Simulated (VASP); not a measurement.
# LaAgS2 (P1) in VASP: a series of runs, part 2 of 2

VASP 6.6.1. The steps go on from the part before.

## (3) Single point, PBEsol

This run uses another cell than the first one, of 22.71 Å³/atom.

File INCAR:

```
SYSTEM = LaAgS2
PREC     = Accurate       ! precision mode
ENCUT    = 520            ! plane-wave cutoff, eV
EDIFF    = 1E-7           ! SCF threshold, eV
ISMEAR   = -1             ! smearing method
SIGMA    = 0.02           ! smearing width, eV
LREAL    = Auto         
LASPH    = .TRUE.         ! aspherical terms in the spheres
NELM     = 60             ! most SCF steps
ALGO     = Normal         ! electronic algorithm
ISIF     = 2              ! what is computed and relaxed
LWAVE    = .FALSE.        ! write WAVECAR
LCHARG   = .FALSE.        ! write CHGCAR
GGA      = PS             ! functional
NBANDS   = 82             ! bands
```

File KPOINTS:

```
regular mesh
0
G
  2 2 2
  0 0 0
```

File POSCAR:

```
LaAgS2
1.0
    8.1209370000      0.0000000000      0.0000000000
    0.0000000000      8.1209370000      0.0000000000
    0.0000000000      0.0000000000      5.5105070000
Ag S La
4 8 4
Direct
    0.0036333246      0.0019635665      0.0014474167
   -0.0000224112      0.5008345712      0.0017631771
    0.5028207952      0.0015669374      0.0003727425
    0.5001851387      0.4949870932      0.0011282083
    0.0005854004     -0.0029627123      0.4996391439
    0.2470319620      0.2521376536     -0.0045211811
   -0.0016406974      0.5044517646      0.4960144321
    0.2462095199      0.7519315813     -0.0002137734
    0.4969437640     -0.0014020550      0.5057109990
    0.7547551471      0.2431923804      0.0018306845
    0.4994199561      0.5033644517      0.4916954102
    0.7487691383      0.7503887790     -0.0068093553
    0.2519227769      0.2495250240      0.5008011060
    0.2495900411      0.7508693886      0.5008424815
    0.7529721016      0.2500491015      0.4991047103
    0.7459256241      0.7472398813      0.4984167519
```

Potentials or basis: VASP PAW PBE potentials, release 64 (Ag, S, La).

Command:

```sh
cat potpaw_PBE.64/Ag/POTCAR potpaw_PBE.64/S/POTCAR potpaw_PBE.64/La/POTCAR > POTCAR
mpirun -np 1 vasp_std > vasp.out
```

OUTCAR:

```text
SYSTEM = LaAgS2
   PREC = Accurate
   ENCUT = 520
   EDIFF = 1E-7
   ISMEAR = -1
   LREAL = Auto
   LASPH = .TRUE.
   NELM = 60
   ISIF = 2
   GGA = PS

 ion  position               nearest neighbor table
   1  0.004  0.002  0.001-   5 2.75   5 2.77  10 2.81   8 2.83   6 2.83  12 2.91
   2  1.000  0.501  0.002-   7 2.72   7 2.79   6 2.85   8 2.86  12 2.88  10 2.89
   3  0.503  0.002  0.000-   9 2.73   9 2.79  10 2.83  12 2.86   8 2.91   6 2.91
   4  0.500  0.495  0.001-  11 2.70  11 2.81   6 2.85  12 2.89  10 2.91   8 2.93
   5  0.001  0.997  0.500-   1 2.75   1 2.77  14 2.84  15 2.87  13 2.89  16 2.90
   6  0.247  0.252  0.995-  13 2.73  13 2.78   1 2.83   2 2.85   4 2.85   3 2.91
[... 884 lines left out ...]
  in kB        2.7528762      2.6569381      4.6419550      0.1071597      0.1756790      0.0167643
  external PRESSURE =       3.3505897 kB  Pullay stress =       0.0000000 kB

 VOLUME and BASIS-vectors are now :
 -----------------------------------------------------------------------------
  energy-cutoff  :      520.00
  volume of cell :      363.42
      direct lattice vectors                 reciprocal lattice vectors
     8.120937000  0.000000000  0.000000000     0.123138500  0.000000000  0.000000000
     0.000000000  8.120937000  0.000000000     0.000000000  0.123138500  0.000000000
     0.000000000  0.000000000  5.510507000     0.000000000  0.000000000  0.181471505

 POSITION                                       TOTAL-FORCE (eV/Angst)
 -----------------------------------------------------------------------------------
      0.02951      0.01595      0.00798         0.009477     -0.033180     -0.015796
      8.12076      4.06725      0.00972         0.012172      0.034117     -0.024848
      4.08338      0.01272      0.00205         0.009914     -0.035736      0.015200
      4.06197      4.01976      0.00622         0.004554      0.035497     -0.042738
      0.00475      8.09688      2.75326        -0.065678      0.174548     -0.017731
      2.00613      2.04759      5.48559         0.029574      0.097590      0.211694
[... 8 lines left out ...]
      6.11484      2.03063      2.75032        -0.140783      0.032122      0.087805
      6.05762      6.06829      2.74653         0.138424      0.220812     -0.182735
 -----------------------------------------------------------------------------------
    total drift:                                0.003126      0.001951      0.004084

  FREE ENERGIE OF THE ION-ELECTRON SYSTEM (eV)
  ---------------------------------------------------
  free  energy   TOTEN  =       -89.6035870413 eV

  energy  without entropy=      -89.5931350949  energy(sigma->0) =      -89.59836107
```

OSZICAR:

```text
N       E                     dE             d eps       ncg     rms          rms(c)
DAV:   1     0.159815136289E+04    0.15982E+04   -0.50764E+04  1328   0.220E+03
DAV:   2     0.394604490725E+03   -0.12035E+04   -0.11360E+04  1504   0.493E+02
DAV:   3     0.334479121054E+02   -0.36116E+03   -0.34274E+03  1656   0.244E+02
[... 15 lines left out ...]
DAV:  19    -0.896035857247E+02   -0.12950E-05   -0.72467E-06  2360   0.994E-03    0.375E-03
DAV:  20    -0.896035865522E+02   -0.82743E-06   -0.42733E-06  2112   0.748E-03    0.193E-03
DAV:  21    -0.896035868367E+02   -0.28456E-06   -0.19517E-06  1880   0.585E-03    0.972E-04
DAV:  22    -0.896035869970E+02   -0.16027E-06   -0.83863E-07  1400   0.414E-03    0.561E-04
DAV:  23    -0.896035870413E+02   -0.44318E-07   -0.21555E-07  1224   0.309E-03
   1 F= -.89603587E+02 E0= -.89598361E+02  d E =-.104519E-01
```

stdout:

```text
POSCAR found type information on POSCAR AgS La
 POSCAR found :  3 types and      16 ions
 scaLAPACK will be used
 -----------------------------------------------------------------------------
|                                                                             |
|                                                                             |
|     You enforced a specific xc type in the INCAR file but a different       |
|     I HOPE YOU KNOW WHAT YOU ARE DOING!                                     |
|                                                                             |
 -----------------------------------------------------------------------------

 LDA part: xc-table for (Slater+PW92), standard interpolation
 POSCAR, INCAR and KPOINTS ok, starting setup
 FFT: planning ... GRIDC
 FFT: planning ... GRID_SOFT
 FFT: planning ... GRID
 WAVECAR not read
 entering main loop
```

Wall time 5.5 min (1 thread of Intel Xeon 6975P-C (Granite Rapids), shared host); peak memory 0.45 GiB.

Results:

| Quantity | Value |
| --- | --- |
| Free energy | -89.6036 eV |
| Pressure | 0.3 GPa |
| Largest force | 0.375 eV/Å |
| Band gap on the k mesh | zero (bands 68 and 69 overlap by 0.07 eV) |

Forces on the atoms (eV/Å):
```
Ag   0.009 -0.033 -0.016
Ag   0.012  0.034 -0.025
Ag   0.010 -0.036  0.015
Ag   0.005  0.035 -0.043
S   -0.066  0.175 -0.018
S    0.030  0.098  0.212
S    0.086 -0.312  0.037
S   -0.030  0.023  0.030
S    0.207  0.168 -0.096
S   -0.050 -0.042 -0.116
S    0.006 -0.367  0.080
S   -0.033 -0.031  0.237
La  -0.093  0.064 -0.178
La  -0.090 -0.029 -0.025
La  -0.141  0.032  0.088
La   0.138  0.221 -0.183
```

Levels at points of the mesh, in eV from the Fermi level:
| k point | band 65 | band 66 | band 67 | band 68 | band 69 | band 70 | band 71 | band 72 |
| --- | --- | --- | --- | --- | --- | --- | --- | --- |
| (0.00, 0.00, 0.00) | -1.11 | -1.10 | -0.37 | -0.05 | -0.04 | 0.62 | 0.93 | 1.13 |
| (0.50, 0.00, 0.00) | -1.17 | -1.15 | -0.89 | -0.81 | 0.84 | 0.89 | 1.68 | 1.69 |
| (0.00, 0.50, 0.00) | -1.19 | -1.14 | -0.89 | -0.82 | 0.84 | 0.90 | 1.68 | 1.69 |
| (0.50, 0.50, 0.00) | -1.25 | -1.24 | -1.17 | -1.16 | 1.62 | 1.64 | 1.65 | 1.66 |
| (0.00, 0.00, 0.50) | -0.42 | -0.29 | -0.28 | 0.03 | 0.03 | 1.88 | 1.89 | 2.17 |
| (0.50, 0.00, 0.50) | -0.90 | -0.82 | -0.57 | -0.53 | 0.82 | 0.86 | 2.24 | 2.26 |
| (0.00, 0.50, 0.50) | -0.90 | -0.82 | -0.58 | -0.52 | 0.81 | 0.87 | 2.18 | 2.31 |
| (0.50, 0.50, 0.50) | -0.10 | -0.08 | -0.07 | -0.05 | 1.64 | 1.66 | 1.67 | 1.72 |

Caveat: the k points lie up to 0.57 Å⁻¹ apart; the atoms stand as in a frame of molecular dynamics; semilocal functionals underestimate gaps, and a narrow one can read as zero; the PAW data sets were made with another functional, which shifts forces and pressure a little; spin-orbit coupling is left out, which moves the levels of the heavy elements.
